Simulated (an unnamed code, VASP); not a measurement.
GaN: VASP beside the unnamed code

```
Ga N
1.0
     4.71879    0.00000    0.00000
    -2.35940    4.08659    0.00000
     0.00000    0.00000    3.38898
Ga N
1 1
Direct
  0.00000 0.00000 0.50000
  0.00000 0.00000 0.00000
```

Alike in both runs: task relaxation of cell and atoms; functional PBE; k mesh 6 × 6 × 8; occupations gaussian, width 0.02 eV; no spin polarisation.

|  | VASP | unnamed code |
| --- | --- | --- |
| version | VASP 6.6.1 | unnamed code |
| potentials or method | VASP PAW PBE potentials, release 64 (Ga_d, N) | scalar-relativistic, plane waves, PAW |
| plane-wave cutoff (eV) | 800 | 420 |
| valence electrons in the cell | 18 | 18 |

```csv
,VASP,unnamed code,unnamed code less VASP
"gap on the k mesh at the Fermi level, each at its own relaxed structure (eV)",1.10,1.13,+0.031
relaxed volume (Å³/atom),37.50,39.15,+1.647
relaxed length of the cell vector where the two differ most in proportion (Å),5.059,5.164,+0.1049
```

Run times:

|  | VASP | unnamed code |
| --- | --- | --- |
| wall time | not given | 27 s |
| run on | 4 cores (one MPI rank each) | 1 thread |
| processor | Intel Xeon Platinum 8259CL (Skylake/Cascade Lake) | Intel Xeon Platinum 8259CL (Skylake/Cascade Lake) |
| launch command | `mpirun -np 4 vasp_std > vasp.out` | `dft run input.yaml --threads 1 --pin off --max-ram 2560MiB --backend cpu --events-out ev --progress --plain --runs-dir out` |

Each run was timed once on a host shared with other jobs, which can slow it. The unnamed code's time covers its whole relaxation, of 12 steps. The unnamed code was a development build. These times show the scale of the cost.
